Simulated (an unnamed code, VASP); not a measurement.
**ZrS: VASP beside the unnamed code**

The input INCAR:

```
SYSTEM = ZrS
PREC = Accurate
ENCUT = 520
EDIFF = 1E-7
ISMEAR = 0
SIGMA = 0.1
LREAL = .FALSE.
LASPH = .TRUE.
NELM = 80
ALGO = Normal
ISIF = 2
LWAVE = .FALSE.
LCHARG = .TRUE.
GGA = PS
LELF = .TRUE.
LVHAR = .TRUE.
NBANDS = 16
```

The input KPOINTS:

```
regular mesh
0
G
  10 10 10
  0 0 0
```

Contents of POSCAR:

```
ZrS
1.0
    0.0023080796      2.5902278765      2.5784757875
    2.5712696779      0.0047062676      2.5760775994
    2.6034255351      2.6199855458     -0.0274495897
Zr S
1 1
Direct
   -0.0346920541      0.0104428030     -0.0023085666
    0.5223744442      0.4693739948      0.4883330470
```

Input for the unnamed code:

```yaml
crystal:
  lattice:
    - [0.0023080796, 2.5902278765, 2.5784757875]
    - [2.5712696779, 0.0047062676, 2.5760775994]
    - [2.6034255351, 2.6199855458, -0.0274495897]
  atoms:
    - { symbol: Zr, position: [-0.0346920541, 0.010442803, -0.0023085666] }
    - { symbol: S, position: [0.5223744442, 0.4693739948, 0.488333047] }
basis:
  ecutwfc: 420
kpoints:
  mp_grid: { grid: [10, 10, 10] }
hamiltonian:
  xc: pbesol
scf:
  occupations: { method: gaussian, width: 0.1 }
output:
  forces: true
  stress: true
  eigenvalues: true
```

Change from the starting cell: all atoms moved at random (sigma 0.04 Å), cell strained at random (1 %).

Alike in both runs: task single point; functional PBEsol; k mesh 10 × 10 × 10; occupations gaussian, width 0.1 eV; no spin polarisation.

|  | VASP | unnamed code |
| --- | --- | --- |
| version | VASP 6.6.1 | unnamed code |
| potentials or method | VASP PAW PBE potentials, release 64 (Zr_sv, S), cutoff 520 eV | scalar-relativistic, plane waves, PAW |
| valence electrons in the cell | 18 | 18 |

```csv
,VASP,unnamed code,unnamed code less VASP
gap on the k mesh at the Fermi level (eV),none,none,-
pressure (GPa),0.7,0.5,-0.22
"traceless stress, the component that is largest in VASP (GPa)",2.25,2.24,-0.010
rms of the force components (eV/Å),0.675,0.668,-0.0075
```

VASP's potentials were made for PBE, not for PBEsol. Atom by atom the forces differ by 0.008 eV/Å (rms over components). A gap of «none» marks a metal or a gap that the smearing closes. The functional is the same, so the differences come from potentials, cutoffs and numerics.

Cost of the runs:

- unnamed code: 36 s of wall time on 1 thread of an Arm Neoverse V1, started by `dft run input.yaml --threads 1 --pin off --max-ram 2560MiB --backend cpu --events-out ev --progress --plain --runs-dir out`.

Each time is that of a single run on a host shared with other jobs, which can slow it. A time includes anything else that the run computed. The unnamed code was a development build.
